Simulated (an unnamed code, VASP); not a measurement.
# One calculation of MoS2, two programs

File INCAR:

```
ALGO     = Normal         # electronic algorithm
EDIFF    = 1E-6           # SCF threshold, eV
ENCUT    = 520            # plane-wave cutoff, eV
GGA      = PS             # functional
ISIF     = 2              # what is computed and relaxed
ISMEAR   = 0              # smearing method
LASPH    = True           # aspherical terms in the spheres
LCHARG   = False          # write CHGCAR
LREAL    = False          # projectors in reciprocal space
LWAVE    = False          # write WAVECAR
NBANDS   = 35             # bands
NELM     = 100            # most SCF steps
PREC     = Accurate       # precision mode
SIGMA    = 0.02           # smearing width, eV
```

File KPOINTS:

```
k-points
0
Gamma
  15 15 4
```

The input POSCAR:

```
MoS2
1.0
    3.0451104444      0.0000000000      0.0000000000
   -1.5225552222      2.6371430022      0.0000000000
    0.0000000000      0.0000000000     11.1725662549
Mo S
2 4
Direct
    0.3333333333      0.6666666667      0.2500000000
    0.6666666667      0.3333333333      0.7500000000
    0.3333333333      0.6666666667      0.6094878507
    0.6666666667      0.3333333333      0.1094878507
    0.3333333333      0.6666666667      0.8905121493
    0.6666666667      0.3333333333      0.3905121493
```

Input for the unnamed code:

```yaml
crystal:
  lattice:
    - [3.0451104444, 0.0, 0.0]
    - [-1.5225552222, 2.6371430022, 0.0]
    - [0.0, 0.0, 11.1725662549]
  atoms:
    - { symbol: Mo, position: [0.3333333333, 0.6666666667, 0.25] }
    - { symbol: Mo, position: [0.6666666667, 0.3333333333, 0.75] }
    - { symbol: S, position: [0.3333333333, 0.6666666667, 0.6094878507] }
    - { symbol: S, position: [0.6666666667, 0.3333333333, 0.1094878507] }
    - { symbol: S, position: [0.3333333333, 0.6666666667, 0.8905121493] }
    - { symbol: S, position: [0.6666666667, 0.3333333333, 0.3905121493] }
basis:
  ecutwfc: 420
kpoints:
  mp_grid: { grid: [15, 15, 4] }
  band_path:
    path:
      - [[0.0, 0.0, 0.0], [0.5, 0.0, 0.0], [0.33333333, 0.33333333, 0.0], [0.0, 0.0, 0.0], [0.0, 0.0, 0.5], [0.5, 0.0, 0.5], [0.33333333, 0.33333333, 0.5], [0.0, 0.0, 0.5]]
      - [[0.5, 0.0, 0.5], [0.5, 0.0, 0.0]]
      - [[0.33333333, 0.33333333, 0.5], [0.33333333, 0.33333333, 0.0]]
    npoints: 12
hamiltonian:
  xc: pbesol
scf:
  occupations: { method: gaussian, width: 0.02 }
  n_extra_bands: 6
output:
  forces: true
  stress: true
  eigenvalues: true
```

Alike in both runs: task single point; functional PBEsol; k mesh 15 × 15 × 4; occupations gaussian, width 0.02 eV; no spin polarisation.

|  | VASP | unnamed code |
| --- | --- | --- |
| version | VASP 6.6.1 | unnamed code |
| potentials or method | VASP PAW PBE potentials, release 64 (Mo_sv, S) | scalar-relativistic, plane waves, PAW |
| plane-wave cutoff (eV) | 520 | 420 |
| valence electrons in the cell | 52 | 52 |

|  | VASP | unnamed code | unnamed code less VASP |
| --- | --- | --- | --- |
| gap on the k mesh at the Fermi level (eV) | 0.20 | 0.18 | -0.028 |
| least direct gap on the mesh (eV) | 1.50 | 1.50 | -0.006 |
| pressure (GPa) | 13.7 | 13.7 | +0.01 |
| rms of the force components (eV/Å) | 0.005 | 0.000 | -0.0045 |

VASP's potentials were made for PBE, not for PBEsol. Atom by atom the forces differ by 0.005 eV/Å (rms over components).

Time and hardware:

- unnamed code: 7.2 s of wall time on 2 threads of an Intel Xeon Platinum 8375C (Ice Lake), started by `dft run input.yaml --threads 2 --pin off --max-ram 5120MiB --backend cpu --events-out ev --progress --plain --runs-dir out`.

Each time is that of a single run on a shared host, so it is rough. A run may also have computed things that aren't shown. The unnamed code was a development build.
